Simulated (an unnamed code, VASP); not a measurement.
## One calculation of Cd, two programs

File INCAR:

```
PREC = Accurate
ENCUT = 520
EDIFF = 1E-6
ISMEAR = -1
SIGMA = 0.05
LREAL = False
LASPH = True
NELM = 60
ALGO = Normal
ISIF = 2
LWAVE = False
LCHARG = True
GGA = PS
LELF = True
LVHAR = True
NBANDS = 19
```

File KPOINTS:

```
Automatic mesh
0
Gamma
  14 14 7
```

File POSCAR:

```
Cd
1.0
    2.9788725081      0.0446830876      0.0446830876
   -1.4507395650      2.5574377228      0.0163551452
    0.0842647500      0.0842647500      5.6176500000
Cd
2
Direct
    0.3333333333      0.6666666667      0.2500000000
    0.6666666667      0.3333333333      0.7500000000
```

Input for the unnamed code:

```yaml
crystal:
  lattice:
    - [2.9788725081, 0.0446830876, 0.0446830876]
    - [-1.450739565, 2.5574377228, 0.0163551452]
    - [0.08426475, 0.08426475, 5.61765]
  atoms:
    - { symbol: Cd, position: [0.3333333333, 0.6666666667, 0.25] }
    - { symbol: Cd, position: [0.6666666667, 0.3333333333, 0.75] }
kpoints:
  mp_grid: { grid: [14, 14, 7] }
  band_path:
    path:
      - [0.0, 0.0, 0.0]
      - [0.0, -0.5, 0.0]
      - [0.0, 0.0, 0.5]
      - [0.0, 0.0, 0.0]
      - [-0.5, 0.0, 0.0]
      - [-0.5, 0.5, -0.5]
      - [0.0, 0.0, 0.0]
      - [-0.5, 0.0, -0.5]
      - [-0.5, 0.5, 0.0]
    npoints: 5
scf:
  occupations: { method: fermi_dirac, width: 0.05 }
hamiltonian:
  xc: pbesol
  pseudopotentials: { kind: all_electron, lapw: { basis_error: 0.00025 } }
output:
  forces: true
  stress: true
  eigenvalues: true
```

Change from the starting cell: equal xy, yz and zx shear strains of +3 %.

Alike in both runs: task single point; functional PBEsol; k mesh 14 × 14 × 7; occupations fermi-dirac, width 0.05 eV; no spin polarisation.

|  | VASP | unnamed code |
| --- | --- | --- |
| version | VASP 6.6.1 | unnamed code |
| potentials or method | VASP PAW PBE potentials, release 64 (Cd), cutoff 520 eV | all-electron LAPW, scalar-relativistic |

|  | VASP | unnamed code | unnamed code less VASP |
| --- | --- | --- | --- |
| pressure (GPa) | -0.9 | -1.2 | -0.35 |
| traceless stress, the component that is largest in VASP (GPa) | 0.30 | 0.22 | -0.071 |
| rms of the force components (eV/Å) | 0.011 | 0.011 | +0.0002 |

VASP's potentials were made for PBE, not for PBEsol. Atom by atom the forces differ by 0.000 eV/Å (rms over components). The unnamed code ran all-electron here, and VASP with PAW potentials.

How long it took:

- unnamed code: 185 s of wall time on 1 thread of an Arm Neoverse V1, started by `dft run input.yaml --threads 1 --pin off --max-ram 3072MiB --backend cpu --events-out ev --progress --plain --runs-dir out`.

Each run was timed once on a shared host, so it is rough. A run may also have computed things that aren't shown. The unnamed code was a development build.
